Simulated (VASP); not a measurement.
Wanted: the native input for a VASP 6.6.1 run.

- Task: single point
- Functional: PBE
- Dispersion: D3(BJ)
- Potentials or basis: VASP PAW PBE potentials, release 64 (Zn, Se)
- Cutoff: 520 eV
- k mesh: 12 × 12 × 1
- Occupations: gaussian, width 0.02 eV
- Spin: no spin polarisation
- Dipole correction: yes
- Further INCAR settings: ALGO = Normal; EDIFF = 1e-06; NBANDS = 26

The structure of ZnSe lies in POSCAR:

```
ZnSe
1.0
    4.0374692284     -0.0000002982      0.0000000000
   -2.0187343560      3.4965510679      0.0000000000
    0.0000000000      0.0000000000     32.1017444800
Zn Se
2 2
Direct
    0.3333333333      0.6666666667      0.2423774657
    0.6666666667      0.3333333333      0.3494906807
    0.0000000000      0.0000000000      0.2299075671
    0.0000000000      0.0000000000      0.3619605793
```

These files were run (other wordings do the same):

INCAR

```
SYSTEM = ZnSe
  PREC = Accurate
  ENCUT = 520
  EDIFF = 1E-6
  ISMEAR = 0
  SIGMA = 0.02
  LREAL = .FALSE.
  LASPH = .TRUE.
  NELM = 80
  ALGO = Normal
  ISIF = 2
  LWAVE = .FALSE.
  LCHARG = .TRUE.
  LDIPOL = .TRUE.
  IDIPOL = 3
  DIPOL = 0.5 0.5 0.296
  GGA = PE
  IVDW = 12
  LELF = .TRUE.
  LVHAR = .TRUE.
  LVACPOTAV = .TRUE.
  NBANDS = 26
```

KPOINTS

```
Automatic mesh
0
G
  12 12 1
  0 0 0
```

Potentials or basis: VASP PAW PBE potentials, release 64 (Zn, Se).

Launch:

```console
$ cat potpaw_PBE.64/Zn/POTCAR potpaw_PBE.64/Se/POTCAR > POTCAR
$ mpirun -np 1 vasp_std > vasp.out
```

Results of the run:

| Property | Result |
| --- | --- |
| Largest force | 0.011 eV/Å |
| Band gap on the k mesh | 1.63 eV (least direct gap 1.71 eV) |
| Dispersion energy per atom | -0.195 eV |

Run time: 5.3 min on 1 thread of Intel(R) Xeon(R) Platinum 8488C (Sapphire Rapids), on a shared host, peak memory 0.57 GiB.
